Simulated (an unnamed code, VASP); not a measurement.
LiF: VASP beside the unnamed code

```xyz
2
Lattice="0.0000 2.0946 2.0140 2.0946 0.0000 2.0140 2.0946 2.0946 0.0000" Properties=species:S:1:pos:R:3 pbc="T T T"
Li    0.0000    0.0000    0.0000
F     2.0946    2.0946    2.0140
```

Change from the starting cell: strain +0.040 along x and y, +0.000 along z, atoms carried along.

Alike in both runs: task single point; functional r2SCAN; k mesh 10 × 10 × 10; occupations gaussian, width 0.05 eV; no spin polarisation.

```csv
,VASP,unnamed code
version,VASP 6.6.1,unnamed code
potentials or method,"VASP PAW PBE potentials, release 64 (Li_sv, F)","scalar-relativistic, plane waves, PAW"
plane-wave cutoff (eV),520,500
valence electrons in the cell,10,10
```

VASP gave:

* gap on the k mesh at the Fermi level (eV): 9.50
* least direct gap on the mesh (eV): 9.50

Question: What did the unnamed code give for the same quantities?

Answer: gap on the k mesh at the Fermi level (eV): 9.33; least direct gap on the mesh (eV): 9.33.

VASP's potentials were made for PBE, not for r2SCAN.

Noted on VASP's run: the cutoff is under 1.25 times that of the potentials, so the pressure is a little rough.

Cost of the runs:

- unnamed code: 4.7 s of wall time on 1 thread (processor not recorded), started by `dft run input.yaml --threads 1 --pin off --max-ram 1228MiB --backend cpu --events-out ev --progress --plain --runs-dir out`.

Each run was timed once on a host shared with other jobs, which can slow it. A time includes anything else that the run computed. The unnamed code was a development build.
